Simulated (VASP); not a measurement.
Set up this calculation in VASP 6.6.1, as the native input.

```yaml
Task: single point
Functional: LDA
Potentials_or_basis: VASP PAW LDA potentials, release 64 (Zn, O)
Cutoff: 520 eV
k_mesh: 6 × 6 × 1
Occupations: gaussian, width 0.1 eV
Spin: no spin polarisation
Dipole_correction: yes
Further_INCAR_settings: ALGO = Normal; EDIFF = 1e-06; NBANDS = 16; NELMDL = -8
```

The structure of ZnO lies in POSCAR:

```
ZnO
1.0
    3.1904657967      0.0000000000      0.0000000000
   -1.5952328984      2.7630244299      0.0000000000
    0.0000000000      0.0000000000     28.0000000000
Zn O
1 1
Direct
    0.3333333333      0.6666666667      0.5067142857
    0.6666666667      0.3333333333      0.4932857143
```

These files were run (other wordings do the same):

INCAR

```
PREC = Accurate
ENCUT = 520
EDIFF = 1E-6
ISMEAR = 0
SIGMA = 0.1
LREAL = F
LASPH = T
NELM = 120
ALGO = Normal
ISIF = 2
LWAVE = F
LCHARG = F
LDIPOL = T
IDIPOL = 3
DIPOL = 0.5 0.5 0.500
NBANDS = 16
GGA_COMPAT = F
NELMDL = -8
```

KPOINTS

```
Automatic mesh
0
Gamma
  6 6 1
```

Potentials or basis: VASP PAW LDA potentials, release 64 (Zn, O).

Command:

```console
$ cat potpaw_LDA.64/Zn/POTCAR potpaw_LDA.64/O/POTCAR > POTCAR
$ mpirun -np 1 vasp_std > vasp.out
```

It gave:

| Item | Value |
| --- | --- |
| Largest force | 1.328 eV/Å |
| Band gap on the k mesh | 1.43 eV |

It took 38 s on 1 thread of Intel(R) Xeon(R) Processor (Emerald Rapids) (shared host), peak memory 0.27 GiB.
